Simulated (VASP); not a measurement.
# K8Li3As4F24 (a cell with a defect): single point with LDA

K8Li3As4F24 (a cell with a defect):

```xyz
39
Lattice="8.4283 0.0000 0.0000 0.0000 8.4283 0.0000 0.0000 0.0000 8.4283" Properties=species:S:1:pos:R:3 pbc="T T T"
K     6.5887    6.3060    6.2617
K     1.9400    1.8499    2.1588
K     2.4437    1.7904    6.2403
K     6.4438    6.8812    1.8441
K     1.9328    6.3029    1.6176
K     6.4990    1.9890    5.9867
K     6.3731    2.7616    2.2450
K     2.1761    6.7123    6.2188
Li    4.6347    4.3688    4.0978
Li    0.3646    3.8719   -0.3328
Li    4.7594   -0.2609    0.1725
As   -0.0837    0.0869   -0.1491
As    4.1433    4.4251    0.0217
As    3.9879   -0.2215    4.1220
As    0.0547    4.0704    4.2991
F     1.8491    4.3676    4.2707
F     4.0478    4.4867    1.8430
F     6.3098    4.5339    4.4565
F     4.0309    2.0616    3.8184
F     4.5413    6.3696    3.9126
F     3.7748    4.1629    5.7841
F     5.8647   -0.0938    3.8416
F     0.0420   -0.2933    1.9799
F     1.8679   -0.0567    4.5339
F     0.2311    6.0493    4.5328
F     0.0240    1.9736    4.4208
F    -0.1238   -0.0025    6.4680
F     6.1034    4.2869   -0.0907
F     0.1446    3.9303    6.1633
F     2.2634    4.0252    0.2531
F    -0.0743    2.2140   -0.3752
F     0.1402    6.6345   -0.0452
F     0.0699    4.1798    1.9328
F     2.0894   -0.2783   -0.3176
F     4.3128    0.0161    6.5740
F     6.3611   -0.4648   -0.4751
F     4.1474    6.5033    0.4728
F     4.0639    2.4031    0.0989
F     3.5404   -0.1133    2.3832
```

| Quantity | Value |
| --- | --- |
| Program | VASP 6.6.1 |
| Task | single point |
| Functional | LDA |
| Potentials or basis | VASP PAW LDA potentials, release 64 (K_sv, Li_sv, As, F) |
| Cutoff | 650 eV |
| k mesh | 2 × 2 × 2 |
| Occupations | fermi-dirac, width 0.05 eV |
| Spin | no spin polarisation |

| Item | Value |
| --- | --- |
| Largest force | 1.918 eV/Å |

Forces on the atoms (eV/Å):
```
K   -0.053 -0.284 -0.656
K   -0.214  0.202  0.210
K    0.015  0.388 -0.048
K    0.130 -0.995  0.774
K   -0.336 -0.026  0.795
K   -0.341 -0.176  0.116
K    0.056 -0.142 -0.120
K   -0.026 -0.882 -0.184
Li  -1.240  0.069  0.798
Li   0.150  0.342  0.490
Li  -1.392  0.256 -1.257
As   1.536 -0.735  0.665
As  -0.412 -1.272 -1.289
As   0.286  1.118  1.412
As   0.954  1.497 -0.726
F    0.058 -0.920 -0.414
F    0.796 -0.546  0.516
F    0.021 -0.578 -0.114
F    0.363 -0.517 -0.037
F   -0.717 -0.258 -0.192
F    0.613  0.113  0.612
F    0.123  0.731 -0.287
F    0.165  0.522 -0.316
F    1.025  0.081 -0.620
F   -0.834 -0.737  0.166
F    0.103  0.763 -0.289
F    0.137 -0.150 -0.370
F    0.213  0.023  0.456
F   -0.099  0.347  0.568
F   -1.108  0.375 -0.285
F   -0.130 -0.129  0.072
F   -0.645 -0.521 -0.765
F   -0.081 -0.115 -0.163
F   -1.216  1.088  0.604
F    0.139 -0.052 -0.187
F    0.418  0.608  1.038
F    0.470  0.071 -0.184
F    0.717  0.692  0.256
F    0.352 -0.250 -1.044
```

Levels at points of the mesh, in eV from the Fermi level:
```
           k point  band 133  band 134  band 135  band 136  band 137  band 138
(0.00, 0.00, 0.00)     -1.71     -1.44     -1.22      2.34      2.81      2.84
(0.50, 0.00, 0.00)     -1.73     -1.44     -1.24      2.30      2.81      2.86
(0.00, 0.50, 0.00)     -1.81     -1.43     -1.28      2.36      2.72      2.83
(0.00, 0.00, 0.50)     -1.70     -1.59     -1.23      2.35      2.81      2.84
(0.50, 0.50, 0.00)     -1.75     -1.49     -1.24      2.28      2.76      2.85
(0.00, 0.50, 0.50)     -1.76     -1.48     -1.32      2.36      2.64      2.85
(0.50, 0.00, 0.50)     -1.72     -1.51     -1.28      2.29      2.81      2.83
(0.50, 0.50, 0.50)     -1.74     -1.49     -1.26      2.25      2.62      2.89
```

It took 5.3 min on 4 MPI ranks on Intel(R) Xeon(R) 6975P-C (Granite Rapids), with other jobs on the host, peak memory 0.59 GiB a rank.

Caveat: the cell carries a net charge on a neutralising background, which shifts energy and pressure; the cell is charged against a uniform background, so pressure and absolute levels hang on convention.
